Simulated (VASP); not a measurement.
## Si3As: single point with PBE

The system is Si3As.

```
Si As
1.0
     0.00000    3.45977    3.45977
     3.45977    0.00000    3.45977
     3.45977    3.45977    0.00000
Si As
3 1
Direct
  0.25000 0.25000 0.25000
  0.50000 0.50000 0.50000
  0.75000 0.75000 0.75000
  0.00000 0.00000 0.00000
```

The cell was generated, and may not be a known phase.

| Property | Result |
| --- | --- |
| Program | VASP 6.6.1 |
| Task | single point |
| Functional | PBE |
| Potentials or basis | VASP PAW PBE potentials, release 64 (Si, As) |
| Cutoff | 520 eV |
| k mesh | 4 × 4 × 4 |
| Occupations | gaussian, width 0.1 eV |
| Spin | no spin polarisation |
| Dipole correction | no |
| Further INCAR settings | ALGO = Normal; EDIFF = 1e-06; NBANDS = 16 |

```json
{"Pressure": "-14.8 GPa", "Band gap on the k mesh": "zero (an odd number of electrons rules out a gap without spin polarisation)"}
```

Levels at points of the mesh, in eV from the Fermi level:
```
           k point  band 5  band 6  band 7  band 8  band 9  band 10  band 11  band 12
(0.00, 0.00, 0.00)   -2.45   -2.45   -2.45   -1.70   -1.70    -1.70    -0.68    -0.68
(0.50, 0.00, 0.00)   -3.18   -3.18   -2.51   -2.51    0.37     0.60     2.49     2.49
(0.50, 0.50, 0.00)   -4.97   -4.97    1.47    1.47    1.55     1.58     2.31     2.31
```

Wall time 15 s on 1 thread of Oxide Virtual Turin-like Processor (shared host), peak memory 0.17 GiB.

Caveat: the k points lie up to 0.39 Å⁻¹ apart, too coarse for converged energies and pressures of a metal; an odd number of electrons without spin polarisation forces a metal; a magnetic or distorted state may lie lower.
